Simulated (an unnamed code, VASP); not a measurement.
**Hf2B2O in VASP and in the unnamed code**

Contents of INCAR:

```
SYSTEM = Hf2B2O
PREC = Accurate
ENCUT = 600
EDIFF = 1E-6
ISMEAR = 0
SIGMA = 0.1
LREAL = .False.
LASPH = .True.
NELM = 60
ALGO = Normal
ISIF = 3
LWAVE = .False.
LCHARG = .False.
GGA = PE
IBRION = 2
NSW = 90
EDIFFG = -0.04
```

File KPOINTS:

```
regular mesh
0
Gamma
  4 4 6
  0 0 0
```

Contents of POSCAR:

```
Hf2B2O
1.0
    2.8114407400     -3.5819129600      0.0000000000
    2.8114407400      3.5819129600      0.0000000000
   -1.8259884500      0.0000000000      2.6631383600
Hf B O
2 2 1
Direct
    0.7114458800      0.2885541200      0.5000000000
    0.2928541200      0.7071458800      0.5000000000
    0.7481104400      0.6509273400      0.2862671800
    0.3490726600      0.2518895600      0.7137328200
    0.8985169000      0.1014831000      0.0000000000
```

Input for the unnamed code:

```yaml
crystal:
  lattice:
    - [2.81144074, -3.58191296, 0.0]
    - [2.81144074, 3.58191296, 0.0]
    - [-1.82598845, 0.0, 2.66313836]
  atoms:
    - { symbol: Hf, position: [0.71144588, 0.28855412, 0.5] }
    - { symbol: Hf, position: [0.29285412, 0.70714588, 0.5] }
    - { symbol: B, position: [0.74811044, 0.65092734, 0.28626718] }
    - { symbol: B, position: [0.34907266, 0.25188956, 0.71373282] }
    - { symbol: O, position: [0.8985169, 0.1014831, 0.0] }
basis:
  ecutwfc: 420
kpoints:
  mp_grid: { grid: [4, 4, 6] }
hamiltonian:
  xc: pbe
scf:
  occupations: { method: gaussian, width: 0.1 }
  lower_state_search: "off"
output:
  forces: true
  stress: true
  eigenvalues: true
relax:
  adjacent_minimum: "off"
  f_tol: 0.04
  max_steps: 70
  cell: { stress_tol: 0.4 }
```

Alike in both runs: task relaxation of cell and atoms; functional PBE; k mesh 4 × 4 × 6; occupations gaussian, width 0.1 eV; no spin polarisation.

|  | VASP | unnamed code |
| --- | --- | --- |
| version | VASP 6.6.1 | unnamed code |
| potentials or method | VASP PAW PBE potentials, release 64 (Hf_pv, B, O), cutoff 600 eV | scalar-relativistic, plane waves, PAW |
| valence electrons in the cell | 32 | 64 |

|  | VASP | unnamed code | unnamed code less VASP |
| --- | --- | --- | --- |
| gap on the k mesh at the Fermi level, each at its own relaxed structure (eV) | none | none | - |
| relaxed volume (Å³/atom) | 12.43 | 12.59 | +0.161 |
| relaxed length of the cell vector where the two differ most in proportion (Å) | 3.235 | 3.239 | +0.0035 |

A gap of «none» marks a metal or a gap that the smearing closes. VASP's potentials hold 32 valence electrons a cell and the unnamed code's 64, so a difference there can come from the potentials and not from the codes.

The k mesh is coarse, so the values compare programs but aren't converged. Neither program's run includes spin-orbit coupling. Noted on VASP's run: the volume moved by over 15 %.

Time and hardware:

|  | VASP | unnamed code |
| --- | --- | --- |
| wall time | not given | 6.7 min |
| run on | 1 core | 1 thread |
| processor | AMD EPYC 9R45 (Zen 5) | AMD EPYC (Zen 3) |
| launch command | `mpirun -np 1 vasp_std > vasp.out` | `dft run input.yaml --threads 1 --pin off --max-ram 2560MiB --backend cpu --events-out ev --progress --plain --runs-dir out` |

Each run was timed once on a host shared with other jobs, which can slow it. The unnamed code's time covers its whole relaxation, of 21 steps. The unnamed code was a development build. These times show the scale of the cost.
